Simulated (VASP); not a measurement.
A run of VASP 6.6.1 is set up as follows.

File INCAR:

```
  PREC = Accurate
  ENCUT = 500
  EDIFF = 1E-6
  ISMEAR = 0
  SIGMA = 0.2
  LREAL = F
  LASPH = T
  NELM = 120
  ALGO = Normal
  ISIF = 2
  LWAVE = F
  LCHARG = F
  GGA = PE
  NBANDS = 92
  GGA_COMPAT = F
```

Contents of KPOINTS:

```
Automatic mesh
0
Gamma
  4 4 4
```

Contents of POSCAR:

```
Zr3TiGe8
1.0
    0.0000000000      0.0000000000      5.2379393652
    4.4725935329     -4.5660861222      0.0000000000
    4.4725935329      4.5660861222      0.0000000000
Zr Ti Ge
3 1 8
Direct
    1.0000000000      0.0000000000      0.0000000000
    0.2488099260      0.5000000000      0.0000000000
    0.7511900740      1.0000000000      0.5000000000
    0.5000000000      0.5000000000      0.5000000000
    0.5000000000      0.8331972728      0.8331972728
    0.0000000000      0.3390416026      0.3390416026
    0.5000000000      0.1668027272      0.1668027272
    0.0000000000      0.6609583974      0.6609583974
    0.7450534175      0.6598550859      0.1701894014
    0.2549465825      0.1701894014      0.6598550859
    0.7450534175      0.3401449141      0.8298105986
    0.2549465825      0.8298105986      0.3401449141
```

Potentials or basis: VASP PAW PBE potentials, release 64 (Zr_sv, Ti_sv, Ge_d).

Command:

```sh
$ cat potpaw_PBE.64/Zr_sv/POTCAR potpaw_PBE.64/Ti_sv/POTCAR potpaw_PBE.64/Ge_d/POTCAR > POTCAR
$ mpirun -np 1 vasp_std > vasp.out
```

(1) What does it give for the largest force?

(2) What does it give for the band gap on the k mesh?

(3) What does it give for the pressure?

Results:

(1) 0.044 eV/Å.

(2) zero (bands 80 and 81 overlap by 1.29 eV).

(3) 0.0 GPa.

The PBE single point behind this (12 atoms in its input) took 8.1 min of wall time on one MPI rank of virtual AMD Turin. The host was shared, so the time is rough.
